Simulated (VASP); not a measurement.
Wanted: the native input for a VASP 6.6.1 run.

* Task: electric field gradients
* Functional: PBEsol
* Potentials or basis: VASP PAW PBE potentials, release 64 (B, As)
* Cutoff: 520 eV
* k mesh: 6 × 6 × 6
* Occupations: fermi-dirac, width 0.05 eV
* Spin: no spin polarisation
* Dipole correction: no
* Further INCAR settings: ALGO = Normal; EDIFF = 1e-08; NBANDS = 36

The structure of B6As lies in POSCAR:

```
B6As
1.0
    3.0684222178      1.7715543934      3.9649353976
   -3.0684222178      1.7715543934      3.9649353976
    0.0000000000     -3.5431087869      3.9649353976
B As
12 2
Direct
    0.0152897200      0.0152897200      0.3248784800
    0.0152897200      0.3248784800      0.0152897200
    0.8218557000      0.2724864900      0.8218557000
    0.8218557000      0.8218557000      0.2724864900
    0.2724864900      0.8218557000      0.8218557000
    0.7275135100      0.1781443000      0.1781443000
    0.1781443000      0.7275135100      0.1781443000
    0.1781443000      0.1781443000      0.7275135100
    0.9847102800      0.6751215200      0.9847102800
    0.9847102800      0.9847102800      0.6751215200
    0.6751215200      0.9847102800      0.9847102800
    0.3248784800      0.0152897200      0.0152897200
    0.6005523500      0.6005523500      0.6005523500
    0.3994476500      0.3994476500      0.3994476500
```

The input as run:

INCAR

```
SYSTEM = B6As
ALGO     = Normal         ! electronic algorithm
EDIFF    = 1E-8           ! SCF threshold, eV
ENCUT    = 520            ! plane-wave cutoff, eV
GGA      = PS             ! functional
ISIF     = 2              ! what is computed and relaxed
ISMEAR   = -1             ! smearing method
LASPH    = .TRUE.         ! aspherical terms in the spheres
LCHARG   = .FALSE.        ! write CHGCAR
LEFG     = .TRUE.       
LREAL    = .FALSE.        ! projectors in reciprocal space
LWAVE    = .FALSE.        ! write WAVECAR
NBANDS   = 36             ! bands
NELM     = 80             ! most SCF steps
PREC     = Accurate       ! precision mode
SIGMA    = 0.05           ! smearing width, eV
```

KPOINTS

```
k-points
0
G
  6 6 6
  0 0 0
```

Potentials or basis: VASP PAW PBE potentials, release 64 (B, As).

Command:

```sh
$ cat potpaw_PBE.64/B/POTCAR potpaw_PBE.64/As/POTCAR > POTCAR
$ mpirun -np 1 vasp_std > vasp.out
```

Results of the run:

```
Pressure                                : -1.0 GPa
Largest force                           : 0.059 eV/Å
Band gap on the k mesh                  : 2.64 eV (least direct gap 2.67 eV)
Largest electric field gradient by atom : B -14.4, +2.5 (each value once); As +182.5 V/Å²
```

Caveat: without QUAD_EFG the Cq values of the log hold for a quadrupole moment of 1 mb, not for the nuclei; the PAW data sets were made with another functional, which shifts forces and pressure a little.

Run time: 2.8 min on 1 thread of Intel(R) Xeon(R) Platinum 8259CL CPU @ 2.50GHz (Skylake/Cascade Lake), on a shared host, peak memory 0.3 GiB.
